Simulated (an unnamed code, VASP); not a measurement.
HgTe: VASP and the unnamed code over several settings

```
Hg Te
1.0
     0.00000    3.17106    3.17106
     3.17106    0.00000    3.17106
     3.17106    3.17106    0.00000
Hg Te
1 1
Cartesian
  0.0000 0.0000 0.0000
  4.7566 4.7566 4.7566
```

Single points on this cell with VASP 6.6.1 and the unnamed code. Each row is one pair of runs. Alike in all rows: spin: off; k mesh: 4 × 4 × 4; smearing: fermi-dirac, width 0.05 eV; VASP's potentials, cutoff: VASP PAW PBE potentials, release 64 (Hg, Te), 520 eV.

```tsv
level	unnamed code's potentials, cutoff	gap on the k mesh at the Fermi level (eV), VASP	gap on the k mesh at the Fermi level (eV), the unnamed code	pressure (GPa), VASP	pressure (GPa), the unnamed code
r2SCAN0	unnamed-code PAW, 500 eV	?	1.02	?	4.8
r2SCAN50	unnamed-code PAW, 500 eV	2.29	2.40	3.3	3.9
PBE-based screened hybrid	unnamed-code PAW, 420 eV	none	none	6.1	6.1
```

Task: Fill in what VASP gave in row 1.

Result: gap on the k mesh at the Fermi level (eV): 1.00; pressure (GPa): 4.7.

VASP's potentials hold 18 valence electrons a cell and the unnamed code's 36, so a difference there can come from the potentials and not from the codes.

A gap of «none» marks a metal or a gap that the smearing closes.

The k mesh is coarse, so the values compare programs but aren't converged. Neither program's run includes spin-orbit coupling.

The unnamed code was a development build.
